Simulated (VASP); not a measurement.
# TmSb2Cl2 (P4/mmm) in VASP: a series of runs, part 2 of 3

VASP 6.6.1. Earlier steps stand in the parts before.

## 3. Single point, PBE

This run uses another cell than the first one, of 31.02 Å³/atom.

INCAR reads:

```
PREC = Accurate ; ENCUT = 500
EDIFF = 1E-6 ; ISMEAR = 0
SIGMA = 0.1 ; LREAL = False
LASPH = True ; NELM = 200
ALGO = Normal ; ISIF = 2
LWAVE = False ; LCHARG = False
GGA = PE ; NBANDS = 24
GGA_COMPAT = False ; LMAXMIX = 6
```

KPOINTS reads:

```
regular mesh
0
Gamma
  4 4 4
```

POSCAR reads:

```
TmSb2Cl2
1.0
    4.8536531200      0.0000000000      0.0000000000
    0.0000000000      4.8536531200      0.0000000000
    0.0000000000      0.0000000000      6.5838375500
Tm Sb Cl
1 2 2
Direct
    0.0000000000      0.0000000000      0.0000000000
    0.5000000000      0.5000000000      0.2399999900
    0.5000000000      0.5000000000      0.7600000100
    0.0000000000      0.5000000000      0.5000000000
    0.5000000000      0.0000000000      0.5000000000
```

Potentials or basis: VASP PAW PBE potentials, release 64 (Tm_3, Sb, Cl), 4f in core.

The run is started by

```
$ cat potpaw_PBE.64/Tm_3/POTCAR potpaw_PBE.64/Sb/POTCAR potpaw_PBE.64/Cl/POTCAR > POTCAR
$ mpirun -np 1 vasp_std > vasp.out
```

OUTCAR:

```text
PREC = Accurate
   ENCUT = 500
   EDIFF = 1E-6
   ISMEAR = 0
   LREAL = False
   LASPH = True
   NELM = 200
   ISIF = 2
   GGA = PE

 ion  position               nearest neighbor table
   1  0.000  0.000  0.000-   2 3.78   3 3.78   2 3.78   3 3.78   2 3.78   3 3.78   2 3.78   3 3.78

   2  0.500  0.500  0.240-   4 2.97   5 2.97   5 2.97   4 2.97   3 3.16   3 3.42   1 3.78   1 3.78
                             1 3.78   1 3.78
   3  0.500  0.500  0.760-   4 2.97   5 2.97   5 2.97   4 2.97   2 3.16   2 3.42   1 3.78   1 3.78
                             1 3.78   1 3.78
   4  0.000  0.500  0.500-   2 2.97   3 2.97   2 2.97   3 2.97
   5  0.500  0.000  0.500-   2 2.97   3 2.97   2 2.97   3 2.97

  LATTYP: Found a simple tetragonal cell.
 ALAT       =     4.8536531200
 C/A-ratio  =     1.3564705568

  Lattice vectors:

 A1 = (   4.8536531200,   0.0000000000,   0.0000000000)
 A2 = (   0.0000000000,   4.8536531200,   0.0000000000)
 A3 = (   0.0000000000,   0.0000000000,   6.5838375500)

Analysis of symmetry for initial positions (statically):
=====================================================================
 Subroutine PRICEL returns:
 Original cell was already a primitive cell.

 Routine SETGRP: Setting up the symmetry group for a
 simple tetragonal supercell.

 Subroutine GETGRP returns: Found 16 space group operations
 (whereof 16 operations were pure point group operations)
 out of a pool of 16 trial point group operations.

The static configuration has the point symmetry D_4h.

Analysis of symmetry for dynamics (positions and initial velocities):
=====================================================================
 Subroutine PRICEL returns:
 Original cell was already a primitive cell.

 Routine SETGRP: Setting up the symmetry group for a
 simple tetragonal supercell.

 Subroutine GETGRP returns: Found 16 space group operations
 (whereof 16 operations were pure point group operations)
 out of a pool of 16 trial point group operations.

The dynamic configuration has the point symmetry D_4h.

 Subroutine INISYM returns: Found 16 space group operations
 (whereof 16 operations are pure point group operations),
 and found     1 'primitive' translations

----------------------------------------------------------------------------------------

                                     Primitive cell

  volume of cell :     155.1017

  direct lattice vectors                    reciprocal lattice vectors
     4.853653120  0.000000000  0.000000000     0.206030381  0.000000000  0.000000000
     0.000000000  4.853653120  0.000000000     0.000000000  0.206030381  0.000000000
     0.000000000  0.000000000  6.583837550     0.000000000  0.000000000  0.151887101

  length of vectors
     4.853653120  4.853653120  6.583837550     0.206030381  0.206030381  0.151887101

  position of ions in fractional coordinates (direct lattice)
     0.000000000  0.000000000  0.000000000
     0.500000000  0.500000000  0.239999990
     0.500000000  0.500000000  0.760000010
     0.000000000  0.500000000  0.500000000
     0.500000000  0.000000000  0.500000000

  ion indices of the primitive-cell ions
[... 29 lines left out ...]
 ===========================================

 Found     18 irreducible k-points:

 Following reciprocal coordinates:
            Coordinates               Weight
  0.000000  0.000000  0.000000      1.000000
  0.250000  0.000000  0.000000      4.000000
  0.500000  0.000000  0.000000      2.000000
  0.250000  0.250000  0.000000      4.000000
  0.500000  0.250000  0.000000      4.000000
  0.500000  0.500000  0.000000      1.000000
[... 10 lines left out ...]
  0.500000  0.250000  0.500000      4.000000
  0.500000  0.500000  0.500000      1.000000
   k-points           NKPTS =     18   k-points in BZ     NKDIM =     18   number of bands    NBANDS=     24
   number of dos      NEDOS =    301   number of ions     NIONS =      5
   total plane-waves  NPLWV =  62208
   dimension x,y,z NGX =    36 NGY =   36 NGZ =   48
   dimension x,y,z NGXF=    72 NGYF=   72 NGZF=   96
   ions per type =               1   2   2
   NGX,Y,Z   is equivalent  to a cutoff of  12.33, 12.33, 12.12 a.u.
   NGXF,Y,Z  is equivalent  to a cutoff of  24.66, 24.66, 24.24 a.u.
 SYSTEM =  unknown system
   PREC   = accura    normal or accurate (medium, high low for compatibility)
   ISTART =      0    job   : 0-new  1-cont  2-samecut
   ICHARG =      2    charge: 1-file 2-atom 10-const
   ISPIN  =      1    spin polarized calculation?
   LNONCOLLINEAR =      F non collinear calculations
   LSORBIT =      F    spin-orbit coupling
   LASPH  =      T    aspherical Exc in radial PAW
   ENCUT  =  500.0 eV  36.75 Ry    6.06 a.u.   8.85  8.85 12.00*2*pi/ulx,y,z
   NELM   =    200;   NELMIN=  2; NELMDL= -5     # of ELM steps
   EDIFF  = 0.1E-05   stopping-criterion for ELM
   LREAL  =      F    real-space projection
   EDIFFG = 0.1E-04   stopping-criterion for IOM
   NSW    =      0    number of steps for IOM
   IBRION =     -1    ionic relax: 0-MD 1-quasi-New 2-CG
   NFREE  =      0    steps in history (QN), initial steepest desc. (CG)
   ISIF   =      2    stress and relaxation
   ISYM   =      2    0-nonsym 1-usesym 2-fastsym
   POTIM  = 0.5000    time-step for ionic-motion
   TEBEG  =    0.0;   TEEND  =   0.0 temperature during run
   PSTRESS=    0.0 pullay stress
   NELECT =      33.0000    total number of electrons
   NUPDOWN=      -1.0000    fix difference up-down
   EMIN   =  10.00;   EMAX   =-10.00  energy-range for DOS
   EFERMI =   0.00;   METHOD = LEGACY
   ISMEAR =     0;   SIGMA  =   0.10  broadening in eV -4-tet -1-fermi 0-gaus
   EFERMI_NEDOS =   21; number of points for ismear=-14 and -15
   IALGO  =     38    algorithm
   IMIX   =      4    mixing-type and parameters
     AMIX     =   0.40;   BMIX     =  1.00
     AMIX_MAG =   1.60;   BMIX_MAG =  1.00
  volume/ion in A,a.u.               =      31.02       209.34
  Fermi-wavevector in a.u.,A,eV,Ry     =   0.977329  1.846883 12.995894  0.955171
  Thomas-Fermi vector in A             =   2.108017
   LORBIT       =      0    0 simple, 1 ext, 2 COOP (PROOUT), +10 PAW based schemes
   GGA     = PE    functional components
   LHFCALC =     F    Hartree Fock is set to
   AEXX    =    0.0000 exact exchange contribution
   IVDW    =     0    specifies the selected vdW correction
   LEPSILON=     F    determine dielectric tensor
   LRPA    =     F    only Hartree local field effects (RPA)
 non-spin polarized calculation
 Gauss-broadening in eV      SIGMA  =   0.10
  energy-cutoff  :      500.00
  volume of cell :      155.10
 maximum number of plane-waves:      3984
 NGX is ok and might be reduce to    36
   NGX = 17   NGY = 17   NGZ = 25

 number of electron      33.0000008 magnetization

 Free energy of the ion-electron system (eV)
  ---------------------------------------------------
  ext. energy  EPLUGINS =         0.00000000
  ---------------------------------------------------
  free energy    TOTEN  =       -16.44414045 eV

  energy without entropy =      -16.41773871  energy(sigma->0) =      -16.43093958

 E-fermi :   4.2338     XC(G=0):  -8.8746

 val. band max:        4.2007140950   @ k =   0.2500   0.2500   0.2500
 cond. band min:       4.2374457593   @ k =   0.0000   0.0000   0.0000
 fundamental gap:      0.0367316643
 Fermi energy:         4.2338462888

 k-point     1 :       0.0000    0.0000    0.0000
  band No.  band energies     occupation
      1     -23.6969      2.00000
      2     -23.4399      2.00000
      3     -23.4399      2.00000
      4     -11.8354      2.00000
      5     -10.9337      2.00000
      6      -5.2439      2.00000
[... 475 lines left out ...]
     23       6.8673      0.00000
     24       6.8958      0.00000

------------------------ aborting loop because EDIFF is reached ----------------------------------------

  FORCE on cell =-STRESS in cart. coord.  units (eV):
  Direction    XX          YY          ZZ          XY          YZ          ZX
  --------------------------------------------------------------------------------------
  -------------------------------------------------------------------------------------
  Total       -2.8204793     -2.8204793     -2.7396270      0.0000000      0.0000000      0.0000000
  in kB      -29.1351279    -29.1351279    -28.2999352      0.0000000      0.0000000      0.0000000
  external PRESSURE =     -28.8567303 kB  Pullay stress =       0.0000000 kB

 VOLUME and BASIS-vectors are now :
 -----------------------------------------------------------------------------
  energy-cutoff  :      500.00
  volume of cell :      155.10
      direct lattice vectors                 reciprocal lattice vectors
     4.853653120  0.000000000  0.000000000     0.206030381  0.000000000  0.000000000
     0.000000000  4.853653120  0.000000000     0.000000000  0.206030381  0.000000000
     0.000000000  0.000000000  6.583837550     0.000000000  0.000000000  0.151887101

 POSITION                                       TOTAL-FORCE (eV/Angst)
 -----------------------------------------------------------------------------------
      0.00000      0.00000      0.00000        -0.000000     -0.000000      0.000000
      2.42683      2.42683      1.58012         0.000000     -0.000000     -1.620104
      2.42683      2.42683      5.00372        -0.000000      0.000000      1.620104
      0.00000      2.42683      3.29192        -0.000000     -0.000000      0.000000
      2.42683      0.00000      3.29192        -0.000000     -0.000000      0.000000
 -----------------------------------------------------------------------------------
    total drift:                                0.000000     -0.000000      0.000000

  FREE ENERGIE OF THE ION-ELECTRON SYSTEM (eV)
  ---------------------------------------------------
  free  energy   TOTEN  =       -16.4441404525 eV

  energy  without entropy=      -16.4177387084  energy(sigma->0) =      -16.43093958
```

OSZICAR:

```text
N       E                     dE             d eps       ncg     rms          rms(c)
DAV:   1     0.242265002098E+03    0.24227E+03   -0.12069E+04   864   0.111E+03
DAV:   2     0.168702728879E+02   -0.22539E+03   -0.21430E+03  1144   0.303E+02
DAV:   3    -0.157060442773E+02   -0.32576E+02   -0.31388E+02  1224   0.869E+01
DAV:   4    -0.175769100547E+02   -0.18709E+01   -0.18465E+01  1232   0.260E+01
DAV:   5    -0.176224774993E+02   -0.45567E-01   -0.45475E-01  1200   0.364E+00    0.121E+01
DAV:   6    -0.164934901577E+02    0.11290E+01   -0.19970E+00  1352   0.653E+00    0.747E+00
DAV:   7    -0.164499254888E+02    0.43565E-01   -0.53402E-01  1248   0.322E+00    0.280E+00
DAV:   8    -0.164509818965E+02   -0.10564E-02   -0.13924E-01  1184   0.176E+00    0.709E-01
DAV:   9    -0.164478299172E+02    0.31520E-02   -0.73507E-02  1336   0.130E+00    0.347E-01
DAV:  10    -0.164441679127E+02    0.36620E-02   -0.85072E-03  1272   0.452E-01    0.184E-01
DAV:  11    -0.164441361781E+02    0.31735E-04   -0.28515E-03  1424   0.265E-01    0.737E-02
DAV:  12    -0.164441237348E+02    0.12443E-04   -0.25511E-04  1216   0.816E-02    0.391E-02
DAV:  13    -0.164441402348E+02   -0.16500E-04   -0.35055E-05   976   0.296E-02    0.882E-03
DAV:  14    -0.164441404525E+02   -0.21773E-06   -0.23875E-06   976   0.770E-03
   1 F= -.16444140E+02 E0= -.16430940E+02  d E =-.264017E-01
```

stdout:

```text
POSCAR found type information on POSCAR TmSbCl
 POSCAR found :  3 types and       5 ions
 scaLAPACK will be used
 LDA part: xc-table for (Slater+PW92), standard interpolation
 POSCAR, INCAR and KPOINTS ok, starting setup
 FFT: planning ... GRIDC
 FFT: planning ... GRID_SOFT
 FFT: planning ... GRID
 WAVECAR not read
 entering main loop
```

Wall time 29 s (1 thread of Intel Xeon 6975P-C (Granite Rapids), shared host); peak memory 0.27 GiB.

What came out:

- Free energy: -16.4441 eV
- Pressure: -2.9 GPa
- Largest force: 1.620 eV/Å
- Band gap on the k mesh: zero (an odd number of electrons rules out a gap without spin polarisation)

Forces on the atoms (eV/Å):
```
Tm   0.000  0.000  0.000
Sb   0.000  0.000 -1.620
Sb   0.000  0.000  1.620
Cl   0.000  0.000  0.000
Cl   0.000  0.000  0.000
```

Levels at points of the mesh, in eV from the Fermi level:
```csv
k point,band 13,band 14,band 15,band 16,band 17,band 18,band 19,band 20
"(0.00, 0.00, 0.00)",-2.78,-2.78,-0.68,-0.68,0.00,0.08,0.08,0.11
"(0.50, 0.00, 0.00)",-3.25,-2.79,-0.72,-0.58,0.09,1.10,1.16,1.19
"(0.50, 0.50, 0.00)",-2.22,-2.22,-2.18,0.17,0.30,0.45,0.45,1.68
"(0.00, 0.00, 0.50)",-2.78,-1.33,-1.33,-1.14,-0.25,0.44,0.63,0.63
"(0.50, 0.00, 0.50)",-3.46,-1.73,-1.70,-0.51,-0.37,0.56,0.97,1.35
"(0.50, 0.50, 0.50)",-2.18,-1.22,-1.22,-1.18,-0.55,-0.55,-0.52,1.58
```

Caveat: spin-orbit coupling is left out, which moves the levels of the heavy elements; the 4f electrons are frozen in the core, so they carry no moment and show no levels; an odd number of electrons without spin polarisation forces a metal; a magnetic or distorted state may lie lower; the run has no spin polarisation.

(Part 2 of 3 ends here.)

The gap in the log of VASP goes by the Fermi energy; the results here count the filled bands.